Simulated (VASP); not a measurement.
# Al15N15O (a cell with a defect) in VASP: notebook

The runs below take Al15N15O (a cell with a defect) through single point, with PBE, r2SCAN.

All numbers are computed with VASP 6.6.1; they aren't measurements. Logs are shortened: lines on timing, memory, paths and dates and some standing lists are left out, and cuts for length are marked.

## 1. The cell of the first run

The cell holds a defect, 31 atoms: a = 6.260 Å, b = 6.260 Å, c = 10.035 Å, α = 90.00°, β = 90.00°, γ = 120.00°.

## 2. Single point, PBE

File INCAR:

```
SYSTEM = Al15N15O
PREC = Accurate ; ENCUT = 520
EDIFF = 1E-6 ; ISMEAR = 0
SIGMA = 0.01 ; LREAL = Auto
LASPH = .True. ; NELM = 80
ALGO = Normal ; ISIF = 2
LWAVE = .False. ; LCHARG = .False.
GGA = PE ; NBANDS = 84
```

File KPOINTS:

```
Automatic mesh
0
Gamma
  1 1 1
  0.25 0.25 0.25
```

File POSCAR:

```
Al15N15O
1.0
    6.2595139128      0.0000000578      0.0000000000
   -3.1297570064      5.4208980350      0.0000000000
    0.0000000000      0.0000000000     10.0348065929
Al O N
15 1 15
Direct
    0.3278132277      0.1711629180      0.2515751016
    0.3275126723      0.1712930247      0.7507968260
    0.1631916049      0.3355255509      0.9993389519
    0.3451915778      0.6812959606      0.2445993458
    0.1808955972      0.8504441047      0.5022411625
    0.3289555594      0.6571337862      0.7496087600
    0.1672972490      0.8359597377      1.0006126037
    0.8174578882      0.1537854249      0.2443457441
    0.6486094827      0.3179076534      0.5020462069
    0.8415588369      0.1696675748      0.7497291617
    0.6627950196      0.3316195836      1.0005985059
    0.8350267926      0.6641688819      0.2468237638
    0.6881918235      0.8109564066      0.5163661549
    0.8386167704      0.6600798316      0.7527788600
    0.6672585188      0.8314187848      0.9945406424
    0.3285928003      0.1704040557      0.4355658603
    0.1609801460      0.3377014283      0.1984551871
    0.3299938504      0.1687113300      0.9429895494
    0.1663786289      0.3323179440      0.6969153395
    0.4276494209      0.7983120580      0.4246782996
    0.1681208279      0.8378597798      0.1905590557
    0.3311037798      0.6704534317      0.9423433940
    0.1723637387      0.8349302452      0.6886756852
    0.6998902548      0.0706633453      0.4240645472
    0.6611002378      0.3311597290      0.1905218819
    0.8280876040      0.1675511990      0.9424209975
    0.6637845344      0.3260391506      0.6885641167
    0.8462730836      0.6526256485      0.4393219714
    0.6724041208      0.8265867885      0.1821452701
    0.8340644466      0.6646541419      0.9400924085
    0.6719892800      0.8264193443      0.6983938803
```

Potentials or basis: VASP PAW PBE potentials, release 64 (Al, O, N).

The run is started by

```
cat potpaw_PBE.64/Al/POTCAR potpaw_PBE.64/O/POTCAR potpaw_PBE.64/N/POTCAR > POTCAR
mpirun -np 1 vasp_std > vasp.out
```

OUTCAR:

```text
SYSTEM = Al15N15O
   PREC = Accurate
   ENCUT = 520
   EDIFF = 1E-6
   ISMEAR = 0
   LREAL = Auto
   LASPH = .True.
   NELM = 80
   ISIF = 2
   GGA = PE

 ion  position               nearest neighbor table
   1  0.328  0.171  0.252-  16 1.85  17 1.88  25 1.91  21 1.91   9 3.06   5 3.06   3 3.10  11 3.11
                             7 3.11   8 3.12   4 3.12  12 3.13  12 3.13   4 3.14   8 3.14
   2  0.328  0.171  0.751-  19 1.83  27 1.93  23 1.93  18 1.93   6 3.04  10 3.04   5 3.04   9 3.04
                             3 3.06  11 3.10   7 3.10  14 3.13  14 3.13  10 3.22   6 3.22
   3  0.163  0.336  0.999-  18 1.89  22 1.90  26 1.90  17 2.00  10 3.05   6 3.05   2 3.06   8 3.09
                             4 3.09   1 3.10   7 3.12  11 3.12  15 3.13  15 3.13  11 3.14   7 3.14
   4  0.345  0.681  0.245-  29 1.88  21 1.89  17 1.92  20 1.92   8 2.96   7 3.04  15 3.06   3 3.09
                            12 3.12   1 3.12   1 3.14  12 3.14   5 3.15   8 3.30  13 3.31
   5  0.181  0.850  0.502-  16 1.86  23 1.87  20 1.90  28 1.93   9 2.93  13 2.97   2 3.04   1 3.06
                             6 3.10  14 3.13   4 3.15  12 3.18  13 3.31   9 3.33
   6  0.329  0.657  0.750-  19 1.84  23 1.91  31 1.93  22 1.94   2 3.04  13 3.05  10 3.05   3 3.05
                            15 3.07  14 3.08   5 3.10   7 3.12  14 3.18  10 3.21   2 3.22
   7  0.167  0.836  0.001-  22 1.88  18 1.89  30 1.91  21 1.91   4 3.04  12 3.06  14 3.06   2 3.10
                            11 3.10   1 3.11  15 3.12   3 3.12   6 3.12   3 3.14  15 3.14  11 3.16
   8  0.817  0.154  0.244-  29 1.88  25 1.89  24 1.92  17 1.92   4 2.96  11 3.04  15 3.06   3 3.09
                            12 3.12   1 3.12  12 3.14   1 3.14   9 3.15   4 3.30  13 3.31
   9  0.649  0.318  0.502-  16 1.86  27 1.87  24 1.90  28 1.93   5 2.93  13 2.97   2 3.04   1 3.06
                            10 3.10  14 3.13   8 3.15  12 3.18  13 3.31   5 3.33
  10  0.842  0.170  0.750-  19 1.84  27 1.91  31 1.93  26 1.94   2 3.04  13 3.05   6 3.05   3 3.05
                            15 3.07  14 3.08   9 3.10  11 3.12  14 3.18   6 3.21   2 3.22
  11  0.663  0.332  0.001-  26 1.88  18 1.89  30 1.90  25 1.91   8 3.04  12 3.06  14 3.06   2 3.10
                             7 3.10   1 3.11  15 3.12   3 3.12  10 3.12   3 3.14  15 3.15   7 3.16
  12  0.835  0.664  0.247-  29 1.88  25 1.89  21 1.89  28 1.94   7 3.06  11 3.06  15 3.12   4 3.12
                             8 3.12   1 3.13   1 3.13  13 3.14   4 3.14   8 3.14   9 3.18   5 3.18
  13  0.688  0.811  0.516-  31 1.83  20 1.84  24 1.84  28 1.88  14 2.88   5 2.97   9 2.97  10 3.05
                             6 3.05  12 3.14   9 3.31   5 3.31   4 3.31   8 3.31
  14  0.839  0.660  0.753-  30 1.88  31 1.89  23 1.92  27 1.92  13 2.88  15 3.06  11 3.06   7 3.06
                             6 3.08  10 3.08   5 3.13   9 3.13   2 3.13   2 3.13  10 3.18   6 3.18
  15  0.667  0.831  0.995-  29 1.88  30 1.89  26 1.90  22 1.90  14 3.06   8 3.06   4 3.06  10 3.07
                             6 3.07  11 3.12  12 3.12   7 3.12   3 3.13   3 3.13   7 3.14  11 3.15
  16  0.329  0.170  0.436-   1 1.85   9 1.86   5 1.86
  17  0.161  0.338  0.198-   1 1.88   8 1.92   4 1.92   3 2.00
  18  0.330  0.169  0.943-   7 1.89  11 1.89   3 1.89   2 1.93
  19  0.166  0.332  0.697-   2 1.83   6 1.84  10 1.84
  20  0.428  0.798  0.425-  24 1.70  13 1.84   5 1.90   4 1.92
  21  0.168  0.838  0.191-   4 1.89  12 1.89   7 1.91   1 1.91
  22  0.331  0.670  0.942-   7 1.88  15 1.90   3 1.90   6 1.94
  23  0.172  0.835  0.689-   5 1.87   6 1.91  14 1.92   2 1.93
  24  0.700  0.071  0.424-  20 1.70  13 1.84   9 1.90   8 1.92
  25  0.661  0.331  0.191-   8 1.89  12 1.89  11 1.91   1 1.91
  26  0.828  0.168  0.942-  11 1.88  15 1.90   3 1.90  10 1.94
  27  0.664  0.326  0.689-   9 1.87  10 1.91  14 1.92   2 1.93
  28  0.846  0.653  0.439-  13 1.88   9 1.93   5 1.93  12 1.94
  29  0.672  0.827  0.182-  12 1.88  15 1.88   8 1.88   4 1.88
  30  0.834  0.665  0.940-  14 1.88  15 1.89  11 1.90   7 1.91
  31  0.672  0.826  0.698-  13 1.83  14 1.89   6 1.93  10 1.93

  LATTYP: Found a hexagonal cell.
 ALAT       =     6.2595139128
 C/A-ratio  =     1.6031287306

  Lattice vectors:

 A1 = (   6.2595139128,   0.0000000578,   0.0000000000)
 A2 = (  -3.1297570064,   5.4208980350,   0.0000000000)
 A3 = (   0.0000000000,   0.0000000000,  10.0348065929)

Analysis of symmetry for initial positions (statically):
=====================================================================
 Subroutine PRICEL returns:
 Original cell was already a primitive cell.

 Routine SETGRP: Setting up the symmetry group for a
 hexagonal supercell.

 Subroutine GETGRP returns: Found  1 space group operations
 (whereof  1 operations were pure point group operations)
 out of a pool of 24 trial point group operations.

The static configuration has the point symmetry C_1 .

Analysis of symmetry for dynamics (positions and initial velocities):
=====================================================================
 Subroutine PRICEL returns:
 Original cell was already a primitive cell.

 Routine SETGRP: Setting up the symmetry group for a
 hexagonal supercell.

 Subroutine GETGRP returns: Found  1 space group operations
 (whereof  1 operations were pure point group operations)
 out of a pool of 24 trial point group operations.

The dynamic configuration has the point symmetry C_1 .

 Subroutine INISYM returns: Found  1 space group operations
 (whereof  1 operations are pure point group operations),
 and found     1 'primitive' translations

----------------------------------------------------------------------------------------
[... 85 lines left out ...]
 Grid dimensions read from file:
 generate k-points for:    1    1    1

 Generating k-lattice:

  Cartesian coordinates                     Fractional coordinates (reciprocal lattice)
     0.159756813  0.092235641  0.000000000     1.000000000 -0.000000000  0.000000000
    -0.000000002  0.184471279  0.000000000     0.000000000  1.000000000  0.000000000
     0.000000000  0.000000000  0.099653141     0.000000000  0.000000000  1.000000000

  Length of vectors
     0.184471279  0.184471279  0.099653141

  Shift w.r.t. Gamma in fractional coordinates (k-lattice)
     0.250000000  0.250000000  0.250000000

 Subroutine IBZKPT returns following result:
 ===========================================

 Found      6 irreducible k-points:

 Following reciprocal coordinates:
            Coordinates               Weight
  0.250000  0.250000  0.250000      2.000000
 -0.250000  0.500000  0.250000      2.000000
  0.500000  0.250000  0.250000      2.000000
 -0.250000 -0.250000  0.250000      2.000000
  0.250000  0.500000  0.250000      2.000000
  0.500000 -0.250000  0.250000      2.000000
   k-points           NKPTS =      6   k-points in BZ     NKDIM =      6   number of bands    NBANDS=     84
   number of dos      NEDOS =    301   number of ions     NIONS =     31
   total plane-waves  NPLWV = 184320
   dimension x,y,z NGX =    48 NGY =   48 NGZ =   80
   dimension x,y,z NGXF=    96 NGYF=   96 NGZF=  160
   ions per type =              15   1  15
   NGX,Y,Z   is equivalent  to a cutoff of  12.75, 12.75, 13.25 a.u.
   NGXF,Y,Z  is equivalent  to a cutoff of  25.50, 25.50, 26.51 a.u.
 SYSTEM =  Al15N15O
   PREC   = accura    normal or accurate (medium, high low for compatibility)
   ISTART =      0    job   : 0-new  1-cont  2-samecut
   ICHARG =      2    charge: 1-file 2-atom 10-const
   ISPIN  =      1    spin polarized calculation?
   LNONCOLLINEAR =      F non collinear calculations
   LSORBIT =      F    spin-orbit coupling
   LASPH  =      T    aspherical Exc in radial PAW
   ENCUT  =  520.0 eV  38.22 Ry    6.18 a.u.  11.64 11.64 18.66*2*pi/ulx,y,z
   NELM   =     80;   NELMIN=  2; NELMDL= -5     # of ELM steps
   EDIFF  = 0.1E-05   stopping-criterion for ELM
   LREAL  =      T    real-space projection
   EDIFFG = 0.1E-04   stopping-criterion for IOM
   NSW    =      0    number of steps for IOM
   IBRION =     -1    ionic relax: 0-MD 1-quasi-New 2-CG
   NFREE  =      0    steps in history (QN), initial steepest desc. (CG)
   ISIF   =      2    stress and relaxation
   ISYM   =      2    0-nonsym 1-usesym 2-fastsym
   POTIM  = 0.5000    time-step for ionic-motion
   TEBEG  =    0.0;   TEEND  =   0.0 temperature during run
   PSTRESS=    0.0 pullay stress
   NELECT =     126.0000    total number of electrons
   NUPDOWN=      -1.0000    fix difference up-down
   EMIN   =  10.00;   EMAX   =-10.00  energy-range for DOS
   EFERMI =   0.00;   METHOD = LEGACY
   ISMEAR =     0;   SIGMA  =   0.01  broadening in eV -4-tet -1-fermi 0-gaus
   EFERMI_NEDOS =   21; number of points for ismear=-14 and -15
   IALGO  =     38    algorithm
   IMIX   =      4    mixing-type and parameters
     AMIX     =   0.40;   BMIX     =  1.00
     AMIX_MAG =   1.60;   BMIX_MAG =  1.00
  volume/ion in A,a.u.               =      10.98        74.12
  Fermi-wavevector in a.u.,A,eV,Ry     =   1.175325  2.221043 18.794944  1.381389
  Thomas-Fermi vector in A             =   2.311708
   LORBIT       =      0    0 simple, 1 ext, 2 COOP (PROOUT), +10 PAW based schemes
   GGA     = PE    functional components
   LHFCALC =     F    Hartree Fock is set to
   AEXX    =    0.0000 exact exchange contribution
   IVDW    =     0    specifies the selected vdW correction
   LEPSILON=     F    determine dielectric tensor
   LRPA    =     F    only Hartree local field effects (RPA)
 non-spin polarized calculation
 Gauss-broadening in eV      SIGMA  =   0.01
  energy-cutoff  :      520.00
  volume of cell :      340.50
 maximum number of plane-waves:      9148
 NGX is ok and might be reduce to    48
   NGX = 23   NGY = 23   NGZ = 37

 number of electron     126.0000005 magnetization

 Free energy of the ion-electron system (eV)
  ---------------------------------------------------
  ext. energy  EPLUGINS =         0.00000000
  ---------------------------------------------------
  free energy    TOTEN  =      -229.68921150 eV

  energy without entropy =     -229.68921150  energy(sigma->0) =     -229.68921150

 E-fermi :   6.2253     XC(G=0): -10.5810

 val. band max:        6.1236612748   @ k =   0.5000  -0.2500   0.2500
 cond. band min:       8.6824046412   @ k =  -0.2500  -0.2500   0.2500
 fundamental gap:      2.5587433664
 Fermi energy:         6.2253360650

 k-point     1 :       0.2500    0.2500    0.2500
  band No.  band energies     occupation
      1     -12.5599      2.00000
      2     -10.5262      2.00000
      3      -8.9413      2.00000
      4      -8.6403      2.00000
      5      -8.3411      2.00000
      6      -8.2364      2.00000
[... 457 lines left out ...]
     74      12.2838      0.00000
     75      12.3802      0.00000
 [bands above 75 left out]

------------------------ aborting loop because EDIFF is reached ----------------------------------------

  FORCE on cell =-STRESS in cart. coord.  units (eV):
  Direction    XX          YY          ZZ          XY          YZ          ZX
  --------------------------------------------------------------------------------------
  -------------------------------------------------------------------------------------
  Total       -0.3484834     -7.0785698      8.2786057     -5.7926343     -1.1197683      1.9449711
  in kB       -1.6397283    -33.3069793     38.9535391    -27.2562331     -5.2688752      9.1517234
  external PRESSURE =       1.3356105 kB  Pullay stress =       0.0000000 kB

 VOLUME and BASIS-vectors are now :
 -----------------------------------------------------------------------------
  energy-cutoff  :      520.00
  volume of cell :      340.50
      direct lattice vectors                 reciprocal lattice vectors
     6.259513913  0.000000058  0.000000000     0.159756813  0.092235641  0.000000000
    -3.129757006  5.420898035  0.000000000    -0.000000002  0.184471279  0.000000000
     0.000000000  0.000000000 10.034806593     0.000000000  0.000000000  0.099653141

 POSITION                                       TOTAL-FORCE (eV/Angst)
 -----------------------------------------------------------------------------------
      1.51625      0.92786      2.52451         0.077748     -0.046767     -0.020060
      1.51396      0.92856      7.53410         0.109211     -0.066031      0.044880
     -0.02861      1.81885     10.02817        -0.099951      0.056822      0.001547
      0.02844      3.69324      2.45451         0.097909     -0.117050     -0.047535
     -1.52936      4.61017      5.03989        -0.176207      0.003220      0.005290
      0.00243      3.56226      7.52218         0.091919     -0.095849      0.011884
[... 23 lines left out ...]
      3.14063      3.60302      9.43365         0.207200     -0.112670      0.015294
      1.61983      4.47994      7.00825        -0.137675      0.099952     -0.109999
 -----------------------------------------------------------------------------------
    total drift:                                0.003401      0.003410      0.015571

  FREE ENERGIE OF THE ION-ELECTRON SYSTEM (eV)
  ---------------------------------------------------
  free  energy   TOTEN  =      -229.6892115036 eV

  energy  without entropy=     -229.6892115036  energy(sigma->0) =     -229.68921150
```

Run time: 12 min. Hardware: 1 thread of Intel Xeon 8259CL, shared host; peak memory 0.48 GiB.

What came out:

- Free energy: -229.6892 eV
- Pressure: 0.1 GPa
- Largest force: 0.264 eV/Å
- Band gap on the k mesh: 2.56 eV

Forces in eV/Å, atoms in the order of the input:
```
Al   0.078 -0.047 -0.020
Al   0.109 -0.066  0.045
Al  -0.100  0.057  0.002
Al   0.098 -0.117 -0.048
Al  -0.176  0.003  0.005
Al   0.092 -0.096  0.012
Al  -0.111  0.088 -0.017
Al   0.149 -0.031 -0.053
Al  -0.089  0.144  0.016
Al   0.131 -0.035  0.003
Al  -0.135  0.044 -0.014
Al   0.103 -0.063  0.033
Al   0.135 -0.080  0.102
Al   0.149 -0.096 -0.017
Al  -0.132  0.071  0.033
O    0.136 -0.086 -0.015
N   -0.198  0.126  0.002
N    0.175 -0.098  0.036
N   -0.232  0.124 -0.016
N   -0.033 -0.097 -0.073
N   -0.172  0.077  0.029
N    0.194 -0.098 -0.023
N   -0.150  0.061  0.042
N    0.069  0.091  0.018
N   -0.149  0.101  0.026
N    0.193 -0.113 -0.026
N   -0.134  0.118  0.045
N    0.063 -0.031  0.015
N   -0.132  0.061 -0.047
N    0.207 -0.113  0.015
N   -0.138  0.100 -0.110
```

Stress tensor (GPa, compression positive):
```
-0.16 -2.73  0.92
-2.73 -3.33 -0.53
 0.92 -0.53  3.90
```

Caveat: the k points lie up to 0.58 Å⁻¹ apart.

(Part 1 of 3 ends here.)
